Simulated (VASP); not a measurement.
**Ge: single point with PBE**

Ge:

```xyz
8
Lattice="0.0006 -0.0001 4.0811 -6.8161 0.0007 -0.0008 3.4087 -7.0599 0.0004" Properties=species:S:1:pos:R:3 pbc="T T T"
Ge   -1.2531   -4.6930    0.0009
Ge   -2.1541   -2.3666   -0.0017
Ge    1.2547   -4.6929    0.0004
Ge   -4.6617   -2.3659   -0.0005
Ge   -1.2588   -1.2566    2.0388
Ge   -2.1484   -5.8028    2.0415
Ge   -5.5578   -1.2571    2.0402
Ge    2.1508   -5.8021    2.0409
```

| Property | Result |
| --- | --- |
| Program | VASP 6.6.1 |
| Task | single point |
| Functional | PBE |
| Potentials or basis | VASP PAW PBE potentials, release 64 (Ge_d) |
| Cutoff | 520 eV |
| k mesh | 6 × 4 × 4 |
| Occupations | gaussian, width 0.2 eV |
| Spin | no spin polarisation |

* Pressure: 0.1 GPa
* Largest force: 0.009 eV/Å
* Band gap on the k mesh: 0.05 eV

Forces in eV/Å, atoms in the order of the input:
```
Ge  -0.005 -0.006 -0.002
Ge   0.005  0.007  0.002
Ge   0.004 -0.007  0.000
Ge  -0.006  0.007  0.000
Ge   0.008  0.001  0.002
Ge  -0.005  0.001 -0.001
Ge  -0.004  0.002 -0.001
Ge   0.004 -0.004  0.000
```

Levels at points of the mesh, in eV from the valence-band top:
```csv
k point,band 54,band 55,band 56,band 57,band 58,band 59
"(0.00, 0.00, 0.00)",-0.91,-0.74,-0.59,0.24,0.49,1.31
"(0.50, 0.00, 0.00)",-2.64,-1.43,-1.31,1.54,1.61,2.70
"(0.00, 0.50, 0.00)",-1.50,-1.27,-1.03,0.67,1.08,1.26
"(0.50, 0.50, 0.00)",-2.24,-2.02,-1.35,0.60,0.88,1.33
"(0.00, 0.00, 0.50)",-0.46,-0.06,0.00,0.05,0.58,1.08
"(0.50, 0.00, 0.50)",-2.46,-2.41,-2.32,0.65,0.92,2.08
"(0.00, 0.50, 0.50)",-1.50,-1.27,-1.03,0.67,1.08,1.26
"(0.50, 0.50, 0.50)",-2.24,-2.02,-1.35,0.60,0.88,1.33
```

It took 6.5 min on 1 thread of Intel(R) Xeon(R) 6975P-C (Granite Rapids), on a shared host, peak memory 0.58 GiB.

A k mesh can miss the band edges.
